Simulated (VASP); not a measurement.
# CoOs3 (Pm-3m) in VASP: single point with r2SCAN

Aim: the single point of CoOs3 with r2SCAN.

Everything below comes from runs of VASP 6.6.1. Logs are shortened: lines on timing, memory, paths and dates and some standing lists are left out, and cuts for length are marked.

## 1. The cell of the first run

Symmetry: Pm-3m, No. 221, cubic system. The conventional cell has a = 3.937 Å, b = 3.937 Å, c = 3.937 Å, α = 90.00°, β = 90.00°, γ = 90.00°. Os (site symmetry 4/mmm) has 8 Os at 2.78 Å and 4 Co at 2.78 Å within 3.7 Å. Within 3.7 Å of Co (site symmetry m-3m) lie 12 Os at 2.78 Å.

## 2. Single point, r2SCAN

POSCAR

```
CoOs3
1.0
    3.9369600000      0.0000000000      0.0000000000
    0.0000000000      3.9369600000      0.0000000000
    0.0000000000      0.0000000000      3.9369600000
Os Co
3 1
Direct
    0.0000000000      0.5000000000      0.5000000000
    0.5000000000      0.0000000000      0.5000000000
    0.5000000000      0.5000000000      0.0000000000
    0.0000000000      0.0000000000      0.0000000000
```

INCAR.step1

```
SYSTEM = CoOs3
  PREC = Accurate
  ENCUT = 660
  ISMEAR = 0
  SIGMA = 0.0138
  LREAL = .False.
  LASPH = .True.
  NELM = 120
  NBANDS = 24
  GGA = PE
  ALGO = Normal
  EDIFF = 1E-5
  LWAVE = .True.
  LCHARG = .False.
  GGA_COMPAT = .False.
```

INCAR.step2

```
SYSTEM = CoOs3
  PREC = Accurate
  ENCUT = 660
  EDIFF = 1E-6
  ISMEAR = 0
  SIGMA = 0.0138
  LREAL = .False.
  LASPH = .True.
  NELM = 120
  ALGO = Normal
  ISIF = 2
  LWAVE = .False.
  LCHARG = .False.
  METAGGA = R2SCAN
  LMIXTAU = .True.
  NBANDS = 24
  ISTART = 1
  GGA_COMPAT = .False.
```

KPOINTS

```
Automatic mesh
0
Gamma
  7 7 7
  0 0 0
```

Potentials or basis: VASP PAW PBE potentials, release 64 (Os, Co).

Started as:

```
$ cat potpaw_PBE.64/Os/POTCAR potpaw_PBE.64/Co/POTCAR > POTCAR
$ cp INCAR.step1 INCAR
$ mpirun -np 1 vasp_std > vasp.out
$ cp INCAR.step2 INCAR
$ mpirun -np 1 vasp_std > vasp.out
```

OUTCAR:

```text
SYSTEM = CoOs3
   PREC = Accurate
   ENCUT = 660
   EDIFF = 1E-6
   ISMEAR = 0
   LREAL = .False.
   LASPH = .True.
   NELM = 120
   ISIF = 2
   METAGGA = R2SCAN
   ISTART = 1

 ion  position               nearest neighbor table
   1  0.000  0.500  0.500-   2 2.78   3 2.78   4 2.78   3 2.78   4 2.78   2 2.78   4 2.78   4 2.78
                             2 2.78   3 2.78   3 2.78   2 2.78
   2  0.500  0.000  0.500-   1 2.78   3 2.78   4 2.78   3 2.78   4 2.78   1 2.78   3 2.78   3 2.78
                             1 2.78   4 2.78   4 2.78   1 2.78
   3  0.500  0.500  0.000-   1 2.78   2 2.78   4 2.78   1 2.78   2 2.78   2 2.78   4 2.78   2 2.78
                             1 2.78   4 2.78   1 2.78   4 2.78
   4  0.000  0.000  0.000-   1 2.78   2 2.78   3 2.78   1 2.78   2 2.78   1 2.78   3 2.78   1 2.78
                             2 2.78   3 2.78   2 2.78   3 2.78

  LATTYP: Found a simple cubic cell.
 ALAT       =     3.9369600000

  Lattice vectors:

 A1 = (   3.9369600000,   0.0000000000,   0.0000000000)
 A2 = (   0.0000000000,   3.9369600000,   0.0000000000)
 A3 = (   0.0000000000,   0.0000000000,   3.9369600000)

Analysis of symmetry for initial positions (statically):
=====================================================================
 Subroutine PRICEL returns:
 Original cell was already a primitive cell.

 Routine SETGRP: Setting up the symmetry group for a
 simple cubic supercell.

 Subroutine GETGRP returns: Found 48 space group operations
 (whereof 48 operations were pure point group operations)
 out of a pool of 48 trial point group operations.

The static configuration has the point symmetry O_h .

Analysis of symmetry for dynamics (positions and initial velocities):
=====================================================================
 Subroutine PRICEL returns:
 Original cell was already a primitive cell.

 Routine SETGRP: Setting up the symmetry group for a
 simple cubic supercell.

 Subroutine GETGRP returns: Found 48 space group operations
 (whereof 48 operations were pure point group operations)
 out of a pool of 48 trial point group operations.

The dynamic configuration has the point symmetry O_h .

 Subroutine INISYM returns: Found 48 space group operations
 (whereof 48 operations are pure point group operations),
 and found     1 'primitive' translations

----------------------------------------------------------------------------------------

                                     Primitive cell

  volume of cell :      61.0215

  direct lattice vectors                    reciprocal lattice vectors
     3.936960000  0.000000000  0.000000000     0.254003089  0.000000000  0.000000000
     0.000000000  3.936960000  0.000000000     0.000000000  0.254003089  0.000000000
     0.000000000  0.000000000  3.936960000     0.000000000  0.000000000  0.254003089

  length of vectors
     3.936960000  3.936960000  3.936960000     0.254003089  0.254003089  0.254003089

  position of ions in fractional coordinates (direct lattice)
     0.000000000  0.500000000  0.500000000
     0.500000000  0.000000000  0.500000000
     0.500000000  0.500000000  0.000000000
     0.000000000  0.000000000  0.000000000

  ion indices of the primitive-cell ions
   primitive index   ion index
                 1           1
                 2           2
                 3           3
                 4           4

----------------------------------------------------------------------------------------

 KPOINTS: Automatic mesh

Automatic generation of k-mesh.
 Grid dimensions read from file:
 generate k-points for:    7    7    7

 Generating k-lattice:

  Cartesian coordinates                     Fractional coordinates (reciprocal lattice)
     0.036286156  0.000000000  0.000000000     0.142857143  0.000000000  0.000000000
     0.000000000  0.036286156  0.000000000     0.000000000  0.142857143  0.000000000
     0.000000000  0.000000000  0.036286156     0.000000000  0.000000000  0.142857143

  Length of vectors
     0.036286156  0.036286156  0.036286156

  Shift w.r.t. Gamma in fractional coordinates (k-lattice)
     0.000000000  0.000000000  0.000000000

 Subroutine IBZKPT returns following result:
 ===========================================

 Found     20 irreducible k-points:

 Following reciprocal coordinates:
            Coordinates               Weight
  0.000000  0.000000  0.000000      1.000000
  0.142857  0.000000  0.000000      6.000000
  0.285714  0.000000  0.000000      6.000000
  0.428571  0.000000  0.000000      6.000000
  0.142857  0.142857  0.000000     12.000000
  0.285714  0.142857  0.000000     24.000000
[... 12 lines left out ...]
  0.428571  0.428571  0.285714     24.000000
  0.428571  0.428571  0.428571      8.000000
   k-points           NKPTS =     20   k-points in BZ     NKDIM =     20   number of bands    NBANDS=     24
   number of dos      NEDOS =    301   number of ions     NIONS =      4
   total plane-waves  NPLWV =  46656
   dimension x,y,z NGX =    36 NGY =   36 NGZ =   36
   dimension x,y,z NGXF=    72 NGYF=   72 NGZF=   72
   ions per type =               3   1
   NGX,Y,Z   is equivalent  to a cutoff of  15.20, 15.20, 15.20 a.u.
   NGXF,Y,Z  is equivalent  to a cutoff of  30.40, 30.40, 30.40 a.u.
 SYSTEM =  CoOs3
   PREC   = accura    normal or accurate (medium, high low for compatibility)
   ISTART =      1    job   : 0-new  1-cont  2-samecut
   ICHARG =      0    charge: 1-file 2-atom 10-const
   ISPIN  =      1    spin polarized calculation?
   LNONCOLLINEAR =      F non collinear calculations
   LSORBIT =      F    spin-orbit coupling
   LASPH  =      T    aspherical Exc in radial PAW
   ENCUT  =  660.0 eV  48.51 Ry    6.96 a.u.   8.25  8.25  8.25*2*pi/ulx,y,z
   NELM   =    120;   NELMIN=  2; NELMDL=  0     # of ELM steps
   EDIFF  = 0.1E-05   stopping-criterion for ELM
   LREAL  =      F    real-space projection
   EDIFFG = 0.1E-04   stopping-criterion for IOM
   NSW    =      0    number of steps for IOM
   IBRION =     -1    ionic relax: 0-MD 1-quasi-New 2-CG
   NFREE  =      0    steps in history (QN), initial steepest desc. (CG)
   ISIF   =      2    stress and relaxation
   ISYM   =      2    0-nonsym 1-usesym 2-fastsym
   POTIM  = 0.5000    time-step for ionic-motion
   TEBEG  =    0.0;   TEEND  =   0.0 temperature during run
   PSTRESS=    0.0 pullay stress
   NELECT =      33.0000    total number of electrons
   NUPDOWN=      -1.0000    fix difference up-down
   EMIN   =  10.00;   EMAX   =-10.00  energy-range for DOS
   EFERMI =   0.00;   METHOD = LEGACY
   ISMEAR =     0;   SIGMA  =   0.01  broadening in eV -4-tet -1-fermi 0-gaus
   EFERMI_NEDOS =   21; number of points for ismear=-14 and -15
   IALGO  =     38    algorithm
   IMIX   =      4    mixing-type and parameters
     AMIX     =   0.40;   BMIX     =  1.00
     AMIX_MAG =   1.60;   BMIX_MAG =  1.00
  volume/ion in A,a.u.               =      15.26       102.95
  Fermi-wavevector in a.u.,A,eV,Ry     =   1.333783  2.520484 24.204449  1.778977
  Thomas-Fermi vector in A             =   2.462615
   LORBIT       =      0    0 simple, 1 ext, 2 COOP (PROOUT), +10 PAW based schemes
   METAGGA = R2SCAN    functional components
   LHFCALC =     F    Hartree Fock is set to
   AEXX    =    0.0000 exact exchange contribution
   IVDW    =     0    specifies the selected vdW correction
   LEPSILON=     F    determine dielectric tensor
   LRPA    =     F    only Hartree local field effects (RPA)
 non-spin polarized calculation
 Gauss-broadening in eV      SIGMA  =   0.01
  energy-cutoff  :      660.00
  volume of cell :       61.02
 maximum number of plane-waves:      2373
 NGX is ok and might be reduce to    36

 number of electron      33.0000002 magnetization

 Free energy of the ion-electron system (eV)
  ---------------------------------------------------
  ext. energy  EPLUGINS =         0.00000000
  ---------------------------------------------------
  free energy    TOTEN  =      -170.05635802 eV

  energy without entropy =     -170.05611114  energy(sigma->0) =     -170.05623458

 E-fermi :   7.1983     XC(G=0): -14.2722

 val. band max:        7.1860087270   @ k =   0.2857   0.1429   0.1429
 cond. band min:       7.2530471207   @ k =   0.4286   0.0000   0.0000
 fundamental gap:      0.0670383938
 Fermi energy:         7.1982859599

 k-point     1 :       0.0000    0.0000    0.0000
  band No.  band energies     occupation
      1      -2.4362      2.00000
      2       0.6087      2.00000
      3       1.7159      2.00000
      4       1.7159      2.00000
      5       1.8841      2.00000
      6       1.8841      2.00000
[... 16 lines left out ...]
     23      10.1881      0.00000
     24      10.1881      0.00000

 k-point     2 :       0.1429    0.0000    0.0000
  band No.  band energies     occupation
      1      -2.1550      2.00000
      2       0.8017      2.00000
      3       1.7707      2.00000
      4       1.9538      2.00000
      5       1.9895      2.00000
      6       2.0574      2.00000
[... 16 lines left out ...]
     23      11.5078      0.00000
     24      11.5078      0.00000

 k-point     3 :       0.2857    0.0000    0.0000
  band No.  band energies     occupation
      1      -1.3614      2.00000
      2       1.2657      2.00000
      3       1.8477      2.00000
      4       2.2756      2.00000
      5       2.5640      2.00000
      6       2.5640      2.00000
[... 16 lines left out ...]
     23      13.3880      0.00000
     24      13.3880      0.00000

 k-point     4 :       0.4286    0.0000    0.0000
  band No.  band energies     occupation
      1      -0.2960      2.00000
      2       1.2322      2.00000
      3       2.0524      2.00000
      4       2.6014      2.00000
      5       3.3162      2.00000
      6       3.3287      2.00000
[... 16 lines left out ...]
     23      15.2819      0.00000
     24      15.2836      0.00000

 k-point     5 :       0.1429    0.1429    0.0000
  band No.  band energies     occupation
      1      -1.8832      2.00000
      2       0.9930      2.00000
      3       1.9222      2.00000
      4       2.0254      2.00000
      5       2.0891      2.00000
      6       2.2294      2.00000
[... 16 lines left out ...]
     23      11.1652      0.00000
     24      12.4404      0.00000

 k-point     6 :       0.2857    0.1429    0.0000
  band No.  band energies     occupation
      1      -1.1137      2.00000
      2       1.4622      2.00000
      3       2.0191      2.00000
      4       2.3746      2.00000
      5       2.5127      2.00000
      6       2.7144      2.00000
[... 16 lines left out ...]
     23      12.3323      0.00000
     24      14.1041      0.00000
[... 271 lines left out ...]
 k-point    17 :       0.2857    0.2857    0.2857
  band No.  band energies     occupation
      1       0.1287      2.00000
      2       1.8519      2.00000
      3       2.2511      2.00000
      4       2.2511      2.00000
      5       3.2071      2.00000
      6       3.9214      2.00000
[... 16 lines left out ...]
     23      11.6626      0.00000
     24      11.6626      0.00000

 k-point    18 :       0.4286    0.2857    0.2857
  band No.  band energies     occupation
      1       0.7165      2.00000
      2       1.5489      2.00000
      3       1.8485      2.00000
      4       2.2435      2.00000
      5       3.6200      2.00000
      6       4.1771      2.00000
[... 16 lines left out ...]
     23      11.7721      0.00000
     24      11.9803      0.00000

 k-point    19 :       0.4286    0.4286    0.2857
  band No.  band energies     occupation
      1       0.9958      2.00000
      2       1.4317      2.00000
      3       1.4525      2.00000
      4       1.6968      2.00000
      5       4.2199      2.00000
      6       4.3040      2.00000
[... 16 lines left out ...]
     23      10.6900      0.00000
     24      11.0879      0.00000

 k-point    20 :       0.4286    0.4286    0.4286
  band No.  band energies     occupation
      1       0.9421      2.00000
      2       1.1080      2.00000
      3       1.1868      2.00000
      4       1.1868      2.00000
      5       4.5252      2.00000
      6       4.5252      2.00000
[... 16 lines left out ...]
     23       9.9602      0.00000
     24       9.9602      0.00000

------------------------ aborting loop because EDIFF is reached ----------------------------------------

  FORCE on cell =-STRESS in cart. coord.  units (eV):
  Direction    XX          YY          ZZ          XY          YZ          ZX
  --------------------------------------------------------------------------------------
  -------------------------------------------------------------------------------------
  Total      -15.2300681    -15.2300681    -15.2300681      0.0000000     -0.0000000     -0.0000000
  in kB     -399.8797577   -399.8797577   -399.8797577      0.0000000     -0.0000000     -0.0000000
  external PRESSURE =    -399.8797577 kB  Pullay stress =       0.0000000 kB

 VOLUME and BASIS-vectors are now :
 -----------------------------------------------------------------------------
  energy-cutoff  :      660.00
  volume of cell :       61.02
      direct lattice vectors                 reciprocal lattice vectors
     3.936960000  0.000000000  0.000000000     0.254003089  0.000000000  0.000000000
     0.000000000  3.936960000  0.000000000     0.000000000  0.254003089  0.000000000
     0.000000000  0.000000000  3.936960000     0.000000000  0.000000000  0.254003089

 POSITION                                       TOTAL-FORCE (eV/Angst)
 -----------------------------------------------------------------------------------
      0.00000      1.96848      1.96848         0.000000      0.000000      0.000000
      1.96848      0.00000      1.96848         0.000000      0.000000      0.000000
      1.96848      1.96848      0.00000         0.000000      0.000000      0.000000
      0.00000      0.00000      0.00000         0.000000      0.000000      0.000000
 -----------------------------------------------------------------------------------
    total drift:                                0.000000      0.000000      0.000000

  FREE ENERGIE OF THE ION-ELECTRON SYSTEM (eV)
  ---------------------------------------------------
  free  energy   TOTEN  =      -170.0563580208 eV

  energy  without entropy=     -170.0561111420  energy(sigma->0) =     -170.05623458
```

It took 3.6 min on 1 thread of Intel Xeon 8481C, shared host; peak memory 0.23 GiB.

Results:

| Property | Result |
| --- | --- |
| Free energy | -170.0564 eV |
| Pressure | -40.0 GPa |
| Band gap on the k mesh | zero (an odd number of electrons rules out a gap without spin polarisation) |

Caveat: the cell stands under tension; the PAW data sets were made with another functional, which shifts forces and pressure a little; spin-orbit coupling is left out, which moves the levels of the heavy elements; the run has no spin polarisation. Spin polarisation is off, so any magnetic state and its effect on volume and gap are missing.

The gap in the log of VASP goes by the Fermi energy; the results here count the filled bands.